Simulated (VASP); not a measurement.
Write the native input for VASP 6.6.1 that does the following.

```yaml
Task: single point
Functional: HSE06
Potentials_or_basis: VASP PAW PBE potentials, release 64 (Mg, O)
Cutoff: 520 eV
k_mesh: 6 × 6 × 4
Occupations: gaussian, width 0.01 eV
Spin: no spin polarisation
Dipole_correction: no
Grid_for_exact_exchange_PRECFOCK: Normal
Further_INCAR_settings: ALGO = Normal; EDIFF = 1e-06; NBANDS = 16
Share_of_exact_exchange: 0.25
Screening_parameter: 0.2079 1/Å
```

The system is MgO.

```
CELL_PARAMETERS angstrom
3.28822 0.00000 0.00000
-1.64411 2.84768 0.00000
0.00000 0.00000 4.83299
ATOMIC_POSITIONS crystal
Mg 0.33333 0.66667 0.98278
Mg 0.66667 0.33333 0.48278
O 0.33333 0.66667 0.39222
O 0.66667 0.33333 0.89222
```

This cell differs from its parent crystal: uniaxial z strain -4.0%.

The input as run:

POSCAR

```
MgO
1.0
    3.2882172281      0.0000000000      0.0000000000
   -1.6441086140      2.8476796527      0.0000000000
    0.0000000000      0.0000000000      4.8329916238
Mg O
2 2
Direct
    0.3333333333      0.6666666667     -0.0172228367
    0.6666666667      0.3333333333      0.4827771633
    0.3333333333      0.6666666667      0.3922228367
    0.6666666667      0.3333333333      0.8922228367
```

INCAR.step1

```
SYSTEM = MgO
ALGO = Normal ; EDIFF = 1E-5
ENCUT = 520 ; GGA = PE
ISIF = 2 ; ISMEAR = 0
LASPH = .TRUE. ; LCHARG = .FALSE.
LREAL = .FALSE. ; LWAVE = .TRUE.
NBANDS = 16 ; NELM = 80
PREC = Accurate ; SIGMA = 0.01
```

INCAR.step2

```
SYSTEM = MgO
ALGO = Normal ; EDIFF = 1E-6
ENCUT = 520 ; GGA = PE
HFSCREEN = 0.2079 ; ISIF = 2
ISMEAR = 0 ; ISTART = 1
LASPH = .TRUE. ; LCHARG = .FALSE.
LHFCALC = .TRUE. ; LREAL = .FALSE.
LWAVE = .FALSE. ; NBANDS = 16
NELM = 80 ; PREC = Accurate
PRECFOCK = Normal ; SIGMA = 0.01
```

KPOINTS

```
k-points
0
G
  6 6 4
  0 0 0
```

Potentials or basis: VASP PAW PBE potentials, release 64 (Mg, O).

Launch:

```sh
$ cat potpaw_PBE.64/Mg/POTCAR potpaw_PBE.64/O/POTCAR > POTCAR
$ cp INCAR.step1 INCAR
$ mpirun -np 1 vasp_std > vasp.out
$ cp INCAR.step2 INCAR
$ mpirun -np 1 vasp_std > vasp.out
```

Results of the run:

```json
{
  "Pressure": "4.4 GPa",
  "Largest force": "0.009 eV/Å",
  "Band gap on the k mesh": "5.19 eV"
}
```

Caveat: the cell differs from its parent crystal (uniaxial z strain -4.0%); the cell stands under pressure; the structure was generated, so it needn't be the stable form of MgO; the PAW data sets were made with another functional, which shifts forces and pressure a little.

Wall time 14 min on 1 thread of Intel(R) Xeon(R) 6975P-C (Granite Rapids), with other jobs on the host, peak memory 0.27 GiB.
